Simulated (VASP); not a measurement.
Cd2S:

```
CELL_PARAMETERS angstrom
4.36633 0.00000 0.00000
-2.18317 3.78135 0.00000
0.00000 0.00000 4.56681
ATOMIC_POSITIONS crystal
Cd 0.33333 0.66667 0.50000
Cd 0.66667 0.33333 0.50000
S 0.00000 0.00000 0.00000
```

The cell was generated, and may not be a known phase.

```yaml
Program: VASP 6.6.1
Task: relaxation of cell and atoms
Functional: PBE
Potentials_or_basis: VASP PAW PBE potentials, release 64 (Cd, S)
Cutoff: 500 eV
k_mesh: 5 × 5 × 4
Occupations: gaussian, width 0.2 eV
Spin: no spin polarisation
```

At the start: pressure 4.8 GPa; volume 25.13 Å³/atom.

How do energy, volume and symmetry change on relaxing?

Over 9 steps the energy falls by 252.3 meV/atom and the volume is 23.71 Å³/atom (-5.6 %); space group P6/mmm (No. 191, to 0.1 Å) before and after.

The path:
| step | energy change (eV) | largest force (eV/Å) | pressure (GPa) | volume (Å³) |
| --- | --- | --- | --- | --- |
| 1 | 0.0000 | 0.0000 | 4.78 | 75.40 |
| 2 | -0.5552 | 0.0000 | -3.04 | 83.23 |
| 3 | -0.5551 | 0.0000 | -3.01 | 83.19 |
| 4 | -0.6740 | 0.0000 | -1.76 | 78.04 |
| 5 | -0.7329 | 0.0000 | -0.10 | 73.32 |
| 6 | -0.6577 | 0.0000 | 5.29 | 64.17 |
| 7 | -0.7422 | 0.0000 | 0.72 | 71.41 |
| 8 | -0.7432 | 0.0000 | 1.09 | 70.64 |
| 9 | -0.7569 | 0.0000 | -0.05 | 71.14 |

Final structure:
```xyz
3
Lattice="4.7466 0.0000 0.0000 -2.3733 4.1107 0.0000 0.0000 0.0000 3.6462" Properties=species:S:1:pos:R:3 pbc="T T T"
Cd    0.0000    2.7404    1.8231
Cd    2.3733    1.3702    1.8231
S     0.0000    0.0000    3.6462
```

Caveat: a cell axis changed by over 15 % at a fixed basis, so the end point is rough.

The PBE cell relaxation behind this (3 atoms in its input) took 95 s on one MPI rank of Intel Xeon 8481C. Launch command: `mpirun -np 1 vasp_std > vasp.out`. The host was shared with other jobs, which can slow a run.
